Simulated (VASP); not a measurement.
A run of VASP 6.6.1 is set up as follows.

File INCAR:

```
SYSTEM = MgSi10N16
ALGO = Normal
EDIFF = 1E-7
EDIFFG = -0.02
ENCUT = 520
GGA = PE
GGA_COMPAT = .False.
IBRION = 2
ISIF = 2
ISMEAR = -1
LASPH = .True.
LCHARG = .False.
LREAL = .False.
LWAVE = .False.
NELECT = 126.0
NELM = 120
NELMIN = 4
NSW = 90
PREC = Accurate
SIGMA = 0.01
```

Contents of KPOINTS:

```
k-points
0
Gamma
  1 1 1
  0 0 0
```

File POSCAR:

```
MgSi10N16
1.0
    7.6633883300      0.0000000000      0.0000000000
   -3.8316941700      6.6366889800      0.0000000000
    0.0000000000      0.0000000000      5.8522780000
Si Mg N
10 1 16
Direct
    0.2110488900      0.8408227200      0.3812000000
    0.8252791500      0.5895417700      0.1243032100
    0.1900926000      0.4257815800      0.3759660500
    0.5754911800      0.7330761800      0.3738980100
    0.7795286000      0.1632849200      0.1243353000
    0.2310993400      0.8249884700      0.8750000000
    0.8105927400      0.5786205500      0.6243167400
    0.1750115300      0.4061108600      0.8750000000
    0.5754902600      0.7330916000      0.8747696700
    0.7675653600      0.1671039100      0.6243391000
    0.4061360000      0.2310820000     -0.3750000000
    0.3245119700      0.6895359600      0.3743199100
    0.6666666700      0.3333333300      0.1250000000
    0.9552157000      0.6564159900      0.3772527300
    0.2991803500      0.9691753800      0.1250000000
    0.7012238000      0.7303082800      0.1243356400
    0.3300049700      0.2991803500      0.3750000000
    0.0500986400      0.3110428900      0.1243681300
    0.7015909800      0.0235415300      0.3744990200
    0.3245083100      0.6895388700      0.8743174900
    0.6666666700      0.3333333300      0.6250000000
    0.9552233500      0.6564330200      0.8713674000
    0.2991803500      0.9691753800      0.6250000000
    0.6918379800      0.7235311800      0.6243372600
    0.3300049700      0.2991803500      0.8750000000
    0.0450318600      0.3215781000      0.6243687000
    0.7015632600      0.0235410100      0.8741844100
```

Potentials or basis: VASP PAW PBE potentials, release 64 (Si, Mg, N).

Run with:

```bash
$ cat potpaw_PBE.64/Si/POTCAR potpaw_PBE.64/Mg/POTCAR potpaw_PBE.64/N/POTCAR > POTCAR
$ mpirun -np 1 vasp_gam > vasp.out
```

(1) Predict the energy gained by relaxing.

Answers

(1) 274.4 meV/atom.

Caveat: the k points lie up to 1.07 Å⁻¹ apart; the cell carries a net charge on a neutralising background, which shifts energy and pressure.

Run time: the PBE relaxation behind this (27 atoms in its input) took 34 min of wall time on one MPI rank of Intel Xeon 6975P-C (Granite Rapids). The host was shared with other jobs.
